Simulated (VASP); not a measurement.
# ScTi3N3 (P4/mmm) in VASP: notebook

Runs on ScTi3N3. Level: PBE. Tasks: single point.

All numbers are computed with VASP 6.6.1; they aren't measurements. Logs are shortened: lines on timing, memory, paths and dates and some standing lists are left out, and cuts for length are marked.

## Step 1: The cell of the first run

Symmetry: P4/mmm, No. 123, tetragonal system. The conventional cell has a = 3.013 Å, b = 3.013 Å, c = 8.788 Å, α = 90.00°, β = 90.00°, γ = 90.00°. Sc (site symmetry 4/mmm) has 2 N at 2.20 Å and 4 Sc at 3.01 Å and 8 Ti at 3.20 Å within 3.2 Å. Within 2.8 Å of Ti (site symmetry 4/mmm) lie 6 N at 2.13 to 2.20 Å. Within 2.7 Å of Ti (site symmetry 4mm) lie 5 N at 2.01 to 2.14 Å. Within 2.7 Å of N (site symmetry 4/mmm) lie 6 Ti at 2.01 to 2.13 Å. Within 2.8 Å of N (site symmetry 4mm) lie 5 Ti at 2.14 to 2.20 Å and 1 Sc at 2.20 Å.

## Step 2: Single point, PBE

Input file POSCAR:

```
ScTi3N3
1.0
    3.0128931540      0.0000000000      0.0000000000
    0.0000000000      3.0128931540      0.0000000000
    0.0000000000      0.0000000000      8.7880861684
Sc Ti N
1 3 3
Direct
    0.0000000000      0.0000000000      0.5000000000
    0.0000000000      0.0000000000      0.0000000000
    0.5000000000      0.5000000000      0.2286521737
    0.5000000000      0.5000000000      0.7713478263
    0.5000000000      0.5000000000      0.0000000000
    0.0000000000      0.0000000000      0.2498322346
    0.0000000000      0.0000000000      0.7501677654
```

Input file INCAR.step1:

```
SYSTEM = ScTi3N3
PREC = Accurate
ENCUT = 520
EDIFF = 1E-6
ISMEAR = 0
SIGMA = 0.1
LREAL = .FALSE.
LASPH = .TRUE.
NELM = 120
ALGO = Normal
ISIF = 2
LWAVE = .FALSE.
LCHARG = .TRUE.
LMAXMIX = 4
GGA = PE
NBANDS = 40
GGA_COMPAT = .FALSE.
NEDOS = 2001
LORBIT = 11
```

Input file KPOINTS.step1:

```
Automatic mesh
0
G
  10 10 4
  0 0 0
```

Input file INCAR.step2:

```
SYSTEM = ScTi3N3
PREC = Accurate
ENCUT = 520
EDIFF = 1E-6
ISMEAR = -5
SIGMA = 0.1
LREAL = .FALSE.
LASPH = .TRUE.
NELM = 120
ALGO = Normal
ISIF = 2
LWAVE = .FALSE.
LCHARG = .FALSE.
LMAXMIX = 4
GGA = PE
LORBIT = 11
NBANDS = 40
NEDOS = 1001
ICHARG = 11
GGA_COMPAT = .FALSE.
```

Input file KPOINTS.step2:

```
Automatic mesh
0
G
  15 15 6
  0 0 0
```

Potentials or basis: VASP PAW PBE potentials, release 64 (Sc_sv, Ti_sv, N).

Started as:

```bash
$ cat potpaw_PBE.64/Sc_sv/POTCAR potpaw_PBE.64/Ti_sv/POTCAR potpaw_PBE.64/N/POTCAR > POTCAR
$ cp INCAR.step1 INCAR
$ cp KPOINTS.step1 KPOINTS
$ mpirun -np 1 vasp_std > vasp.out
$ cp INCAR.step2 INCAR
$ cp KPOINTS.step2 KPOINTS
$ mpirun -np 1 vasp_std > vasp.out
```

OUTCAR:

```text
SYSTEM = ScTi3N3
   PREC = Accurate
   ENCUT = 520
   EDIFF = 1E-6
   ISMEAR = -5
   LREAL = .FALSE.
   LASPH = .TRUE.
   NELM = 120
   ISIF = 2
   GGA = PE
   LORBIT = 11
   ICHARG = 11

 ion  position               nearest neighbor table
   1  0.000  0.000  0.500-   6 2.20   7 2.20
   2  0.000  0.000  0.000-   5 2.13   5 2.13   5 2.13   5 2.13   7 2.20   6 2.20
   3  0.500  0.500  0.229-   5 2.01   6 2.14   6 2.14   6 2.14   6 2.14
   4  0.500  0.500  0.771-   5 2.01   7 2.14   7 2.14   7 2.14   7 2.14
   5  0.500  0.500  0.000-   3 2.01   4 2.01   2 2.13   2 2.13   2 2.13   2 2.13
   6  0.000  0.000  0.250-   3 2.14   3 2.14   3 2.14   3 2.14   2 2.20   1 2.20
   7  0.000  0.000  0.750-   4 2.14   4 2.14   4 2.14   4 2.14   2 2.20   1 2.20

  LATTYP: Found a simple tetragonal cell.
 ALAT       =     3.0128931540
 C/A-ratio  =     2.9168263590

  Lattice vectors:

 A1 = (   3.0128931540,   0.0000000000,   0.0000000000)
 A2 = (   0.0000000000,   3.0128931540,   0.0000000000)
 A3 = (   0.0000000000,   0.0000000000,   8.7880861684)

Analysis of symmetry for initial positions (statically):
=====================================================================
 Subroutine PRICEL returns:
 Original cell was already a primitive cell.

 Routine SETGRP: Setting up the symmetry group for a
 simple tetragonal supercell.

 Subroutine GETGRP returns: Found 16 space group operations
 (whereof 16 operations were pure point group operations)
 out of a pool of 16 trial point group operations.

The static configuration has the point symmetry D_4h.

Analysis of symmetry for dynamics (positions and initial velocities):
=====================================================================
 Subroutine PRICEL returns:
 Original cell was already a primitive cell.

 Routine SETGRP: Setting up the symmetry group for a
 simple tetragonal supercell.

 Subroutine GETGRP returns: Found 16 space group operations
 (whereof 16 operations were pure point group operations)
 out of a pool of 16 trial point group operations.

The dynamic configuration has the point symmetry D_4h.

 Subroutine INISYM returns: Found 16 space group operations
 (whereof 16 operations are pure point group operations),
 and found     1 'primitive' translations

----------------------------------------------------------------------------------------

                                     Primitive cell

  volume of cell :      79.7741

  direct lattice vectors                    reciprocal lattice vectors
     3.012893154  0.000000000  0.000000000     0.331906891  0.000000000  0.000000000
     0.000000000  3.012893154  0.000000000     0.000000000  0.331906891  0.000000000
     0.000000000  0.000000000  8.788086168     0.000000000  0.000000000  0.113790418

  length of vectors
     3.012893154  3.012893154  8.788086168     0.331906891  0.331906891  0.113790418

  position of ions in fractional coordinates (direct lattice)
     0.000000000  0.000000000  0.500000000
     0.000000000  0.000000000  0.000000000
     0.500000000  0.500000000  0.228652174
     0.500000000  0.500000000  0.771347826
     0.500000000  0.500000000  0.000000000
     0.000000000  0.000000000  0.249832235
     0.000000000  0.000000000  0.750167765

  ion indices of the primitive-cell ions
   primitive index   ion index
                 1           1
                 2           2
                 3           3
                 4           4
                 5           5
                 6           6
                 7           7

----------------------------------------------------------------------------------------

 KPOINTS: Automatic mesh

Automatic generation of k-mesh.
 Grid dimensions read from file:
 generate k-points for:   15   15    6

 Generating k-lattice:

  Cartesian coordinates                     Fractional coordinates (reciprocal lattice)
     0.022127126  0.000000000  0.000000000     0.066666667  0.000000000  0.000000000
     0.000000000  0.022127126  0.000000000     0.000000000  0.066666667  0.000000000
     0.000000000  0.000000000  0.018965070     0.000000000  0.000000000  0.166666667

  Length of vectors
     0.022127126  0.022127126  0.018965070

  Shift w.r.t. Gamma in fractional coordinates (k-lattice)
     0.000000000  0.000000000  0.000000000

 TETIRR: Found   2019 inequivalent tetrahedra from     8100

 Subroutine IBZKPT returns following result:
 ===========================================

 Found    144 irreducible k-points:

 Following reciprocal coordinates:
            Coordinates               Weight
  0.000000  0.000000  0.000000      1.000000
  0.066667  0.000000  0.000000      4.000000
  0.133333  0.000000  0.000000      4.000000
  0.200000  0.000000  0.000000      4.000000
  0.266667  0.000000  0.000000      4.000000
  0.333333  0.000000  0.000000      4.000000
[... 16 lines left out ...]
  0.266667  0.200000  0.000000      8.000000
  0.333333  0.200000  0.000000      8.000000
 [... further k-points ...]
   k-points           NKPTS =    144   k-points in BZ     NKDIM =    144   number of bands    NBANDS=     40
   number of dos      NEDOS =   1001   number of ions     NIONS =      7
   total plane-waves  NPLWV =  40320
   dimension x,y,z NGX =    24 NGY =   24 NGZ =   70
   dimension x,y,z NGXF=    48 NGYF=   48 NGZF=  140
   ions per type =               1   3   3
   NGX,Y,Z   is equivalent  to a cutoff of  13.24, 13.24, 13.24 a.u.
   NGXF,Y,Z  is equivalent  to a cutoff of  26.49, 26.49, 26.48 a.u.
 SYSTEM =  ScTi3N3
   PREC   = accura    normal or accurate (medium, high low for compatibility)
   ISTART =      0    job   : 0-new  1-cont  2-samecut
   ICHARG =     11    charge: 1-file 2-atom 10-const
   ISPIN  =      1    spin polarized calculation?
   LNONCOLLINEAR =      F non collinear calculations
   LSORBIT =      F    spin-orbit coupling
   LASPH  =      T    aspherical Exc in radial PAW
   ENCUT  =  520.0 eV  38.22 Ry    6.18 a.u.   5.60  5.60 16.34*2*pi/ulx,y,z
   NELM   =    120;   NELMIN=  2; NELMDL=  0     # of ELM steps
   EDIFF  = 0.1E-05   stopping-criterion for ELM
   LREAL  =      F    real-space projection
   EDIFFG = 0.1E-04   stopping-criterion for IOM
   NSW    =      0    number of steps for IOM
   IBRION =     -1    ionic relax: 0-MD 1-quasi-New 2-CG
   NFREE  =      0    steps in history (QN), initial steepest desc. (CG)
   ISIF   =      2    stress and relaxation
   ISYM   =      2    0-nonsym 1-usesym 2-fastsym
   POTIM  = 0.5000    time-step for ionic-motion
   TEBEG  =    0.0;   TEEND  =   0.0 temperature during run
   PSTRESS=    0.0 pullay stress
   NELECT =      62.0000    total number of electrons
   NUPDOWN=      -1.0000    fix difference up-down
   EMIN   =  10.00;   EMAX   =-10.00  energy-range for DOS
   EFERMI =   0.00;   METHOD = LEGACY
   ISMEAR =    -5;   SIGMA  =   0.10  broadening in eV -4-tet -1-fermi 0-gaus
   EFERMI_NEDOS =   21; number of points for ismear=-14 and -15
   IALGO  =     38    algorithm
   IMIX   =      4    mixing-type and parameters
     AMIX     =   0.40;   BMIX     =  1.00
     AMIX_MAG =   1.60;   BMIX_MAG =  1.00
  volume/ion in A,a.u.               =      11.40        76.91
  Fermi-wavevector in a.u.,A,eV,Ry     =   1.505167  2.844354 30.824392  2.265529
  Thomas-Fermi vector in A             =   2.616052
   LORBIT       =     11    0 simple, 1 ext, 2 COOP (PROOUT), +10 PAW based schemes
   GGA     = PE    functional components
   LHFCALC =     F    Hartree Fock is set to
   AEXX    =    0.0000 exact exchange contribution
   IVDW    =     0    specifies the selected vdW correction
   LEPSILON=     F    determine dielectric tensor
   LRPA    =     F    only Hartree local field effects (RPA)
 non-spin polarized calculation
 Fermi weights with tetrahedron method with Bloechl corrections
  energy-cutoff  :      520.00
  volume of cell :       79.77
 maximum number of plane-waves:      2169
 NGX is ok and might be reduce to    24

 number of electron      62.0000006 magnetization

 Free energy of the ion-electron system (eV)
  ---------------------------------------------------
  ext. energy  EPLUGINS =         0.00000000
  ---------------------------------------------------
  free energy    TOTEN  =       -65.39272899 eV

  energy without entropy =      -65.39272899  energy(sigma->0) =      -65.39272899

 E-fermi :   9.2929     XC(G=0): -12.2420

 val. band max:        9.3035037031   @ k =   0.2667   0.1333   0.5000
 cond. band min:       9.1777054675   @ k =   0.4000   0.2667   0.5000
 fundamental gap:     -0.1257982356
 Fermi energy:         9.2929266443

 k-point     1 :       0.0000    0.0000    0.0000
  band No.  band energies     occupation
      1     -48.3471      2.00000
      2     -48.3046      2.00000
      3     -48.2202      2.00000
      4     -39.8092      2.00000
      5     -24.7376      2.00000
      6     -24.5841      2.00000
[... 32 lines left out ...]
     39      11.0109      0.00000
     40      11.2050      0.00000

 k-point     2 :       0.0667    0.0000    0.0000
  band No.  band energies     occupation
      1     -48.3446      2.00000
      2     -48.3033      2.00000
      3     -48.2201      2.00000
      4     -39.8069      2.00000
      5     -24.7351      2.00000
      6     -24.6287      2.00000
[... 935 lines left out ...]
     39      11.4569      0.00000
     40      11.6980      0.00000

 k-point    24 :       0.3333    0.2000    0.0000
  band No.  band energies     occupation
      1     -48.2827      2.00000
      2     -48.2713      2.00000
      3     -48.2172      2.00000
      4     -39.7515      2.00000
      5     -24.8561      2.00000
      6     -24.7850      2.00000
[... 32 lines left out ...]
     39      11.4935      0.00000
     40      11.6669      0.00000

 [... further k-points ...]

------------------------ aborting loop because EDIFF is reached ----------------------------------------

  FORCE on cell =-STRESS in cart. coord.  units (eV):
  Direction    XX          YY          ZZ          XY          YZ          ZX
  --------------------------------------------------------------------------------------
  -------------------------------------------------------------------------------------
  Total        0.0717912      0.0717912      0.5415761      0.0000000     -0.0000000     -0.0000000
  in kB        1.4418504      1.4418504     10.8769800      0.0000000     -0.0000000     -0.0000000
  external PRESSURE =       4.5868936 kB  Pullay stress =       0.0000000 kB

 VOLUME and BASIS-vectors are now :
 -----------------------------------------------------------------------------
  energy-cutoff  :      520.00
  volume of cell :       79.77
      direct lattice vectors                 reciprocal lattice vectors
     3.012893154  0.000000000  0.000000000     0.331906891  0.000000000  0.000000000
     0.000000000  3.012893154  0.000000000     0.000000000  0.331906891  0.000000000
     0.000000000  0.000000000  8.788086168     0.000000000  0.000000000  0.113790418

 POSITION                                       TOTAL-FORCE (eV/Angst)
 -----------------------------------------------------------------------------------
      0.00000      0.00000      4.39404         0.000000      0.000000     -0.000000
      0.00000      0.00000      0.00000         0.000000      0.000000     -0.000000
      1.50645      1.50645      2.00942         0.000000      0.000000     -0.052541
      1.50645      1.50645      6.77867         0.000000     -0.000000      0.052541
      1.50645      1.50645      0.00000         0.000000      0.000000     -0.000000
      0.00000      0.00000      2.19555        -0.000000     -0.000000     -0.016015
      0.00000      0.00000      6.59254         0.000000     -0.000000      0.016015
 -----------------------------------------------------------------------------------
    total drift:                                0.000000     -0.000000     -0.000000

  FREE ENERGIE OF THE ION-ELECTRON SYSTEM (eV)
  ---------------------------------------------------
  free  energy   TOTEN  =       -65.3927289886 eV

  energy  without entropy=      -65.3927289886  energy(sigma->0) =      -65.39272899

 total charge

# of ion       s       p       d       tot
------------------------------------------
    1        2.238   6.174   1.161   9.572
    2        2.174   6.213   2.026  10.413
    3        2.189   6.216   1.949  10.354
    4        2.189   6.216   1.949  10.354
    5        1.253   2.518   0.000   3.771
    6        1.247   2.470   0.000   3.718
    7        1.247   2.470   0.000   3.718
--------------------------------------------------
tot         12.538  32.277   7.084  51.899
```

Wall time 11 min (1 thread of Oxide Virtual Turin-like, shared host); peak memory 0.46 GiB.

What came out:

| Quantity | Value |
| --- | --- |
| Valence electrons inside the program's atomic spheres | Sc 9.57; Ti 10.41, 10.35 (each value once); N 3.77, 3.72 (each value once) |

## Step 3: Single point, PBE

Input file POSCAR:

```
ScTi3N3
1.0
    3.0534167515      0.0000000000      0.0000000000
    0.0000000000      3.0534167515      0.0000000000
    0.0000000000      0.0000000000      8.5553629879
Sc Ti N
1 3 3
Direct
    0.0000000000      0.0000000000      0.0000000000
    0.5000000000      0.5000000000      0.7564433800
    0.0000000000      0.0000000000      0.5000000000
    0.5000000000      0.5000000000      0.2435566200
    0.0000000000      0.0000000000      0.7380719019
    0.5000000000      0.5000000000      0.0000000000
    0.0000000000      0.0000000000      0.2619280981
```

Input file INCAR.step1:

```
PREC     = Accurate       # precision mode
ENCUT    = 520            # plane-wave cutoff, eV
EDIFF    = 1E-6           # SCF threshold, eV
ISMEAR   = 0              # smearing method
SIGMA    = 0.1            # smearing width, eV
LREAL    = False          # projectors in reciprocal space
LASPH    = True           # aspherical terms in the spheres
NELM     = 120            # most SCF steps
ALGO     = Normal         # electronic algorithm
ISIF     = 2              # what is computed and relaxed
LWAVE    = False          # write WAVECAR
LCHARG   = True           # write CHGCAR
LMAXMIX  = 4              # l up to which the mixer works
GGA      = PE             # functional
NBANDS   = 40             # bands
GGA_COMPAT= False        
NEDOS    = 2001           # points of the DOS
LORBIT   = 11             # projections on sites
```

Input file KPOINTS.step1:

```
regular mesh
0
Gamma
  10 10 4
```

Input file INCAR.step2:

```
PREC     = Accurate       # precision mode
ENCUT    = 520            # plane-wave cutoff, eV
EDIFF    = 1E-6           # SCF threshold, eV
ISMEAR   = -5             # smearing method
SIGMA    = 0.1            # smearing width, eV
LREAL    = False          # projectors in reciprocal space
LASPH    = True           # aspherical terms in the spheres
NELM     = 120            # most SCF steps
ALGO     = Normal         # electronic algorithm
ISIF     = 2              # what is computed and relaxed
LWAVE    = False          # write WAVECAR
LCHARG   = False          # write CHGCAR
LMAXMIX  = 4              # l up to which the mixer works
GGA      = PE             # functional
LORBIT   = 11             # projections on sites
NEDOS    = 1001           # points of the DOS
ICHARG   = 11             # starting density
GGA_COMPAT= False
```

Input file KPOINTS.step2:

```
regular mesh
0
Gamma
  15 15 6
```

Potentials or basis: VASP PAW PBE potentials, release 64 (Sc_sv, Ti_sv, N).

Started as:

```bash
$ cat potpaw_PBE.64/Sc_sv/POTCAR potpaw_PBE.64/Ti_sv/POTCAR potpaw_PBE.64/N/POTCAR > POTCAR
$ cp INCAR.step1 INCAR
$ cp KPOINTS.step1 KPOINTS
$ mpirun -np 1 vasp_std > vasp.out
$ cp INCAR.step2 INCAR
$ cp KPOINTS.step2 KPOINTS
$ mpirun -np 1 vasp_std > vasp.out
```

Wall time 9.7 min (1 thread of Oxide Virtual Turin-like, shared host); peak memory 0.42 GiB.

The run converged. Its results:

* Valence electrons inside the program's atomic spheres: Sc 9.89; Ti 10.28, 10.27 (each value once); N 3.72, 3.77 (each value once)

Levels at points of the mesh, in eV from the Fermi level:
```tsv
k point	band 28	band 29	band 30	band 31	band 32	band 33	band 34	band 35
(0.00, 0.00, 0.00)	-2.27	-2.27	-2.21	-1.56	-0.44	0.32	0.32	0.60
(0.00, 0.00, 0.50)	-2.47	-2.47	-2.03	-1.88	-0.06	0.35	0.52	0.52
```
